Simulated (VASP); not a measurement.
Here is a VASP 6.6.1 calculation.

Contents of INCAR:

```
SYSTEM = Sc
PREC     = Accurate       ! precision mode
ENCUT    = 500            ! plane-wave cutoff, eV
EDIFF    = 1E-6           ! SCF threshold, eV
ISMEAR   = 0              ! smearing method
SIGMA    = 0.1            ! smearing width, eV
LREAL    = .FALSE.        ! projectors in reciprocal space
LASPH    = .TRUE.         ! aspherical terms in the spheres
NELM     = 120            ! most SCF steps
ALGO     = Normal         ! electronic algorithm
ISIF     = 2              ! what is computed and relaxed
LWAVE    = .FALSE.        ! write WAVECAR
LCHARG   = .TRUE.         ! write CHGCAR
GGA      = PE             ! functional
LELF     = .TRUE.         ! ELF
LVHAR    = .TRUE.       
NBANDS   = 18             ! bands
GGA_COMPAT= .FALSE.
```

The input KPOINTS:

```
regular mesh
0
G
  15 15 8
  0 0 0
```

The input POSCAR:

```
Sc
1.0
    3.3090000000      0.0000000000      0.0000000000
   -1.6545000000      2.8656780611      0.0000000000
    0.0000000000      0.0000000000      5.2733000000
Sc
2
Direct
    0.3333333333      0.6666666667      0.2500000000
    0.6666666667      0.3333333333      0.7500000000
```

Potentials or basis: VASP PAW PBE potentials, release 64 (Sc_sv).

The run is started by

```console
$ cat potpaw_PBE.64/Sc_sv/POTCAR > POTCAR
$ mpirun -np 1 vasp_std > vasp.out
```

**Question.** Predict the band gap on the k mesh.

**Answer.** Zero (bands 11 and 12 overlap by 1.35 eV).

**Question.** What does it give for the pressure?

**Answer.** -0.7 GPa.

Stress tensor (GPa, compression positive):
```
-0.14  0.00  0.00
 0.00 -0.14  0.00
 0.00  0.00 -1.85
```

Time and hardware: the PBE single point behind this (2 atoms in its input) took 61 s on one MPI rank of Intel Xeon Platinum 8259CL (Skylake/Cascade Lake). The host was shared with other jobs.
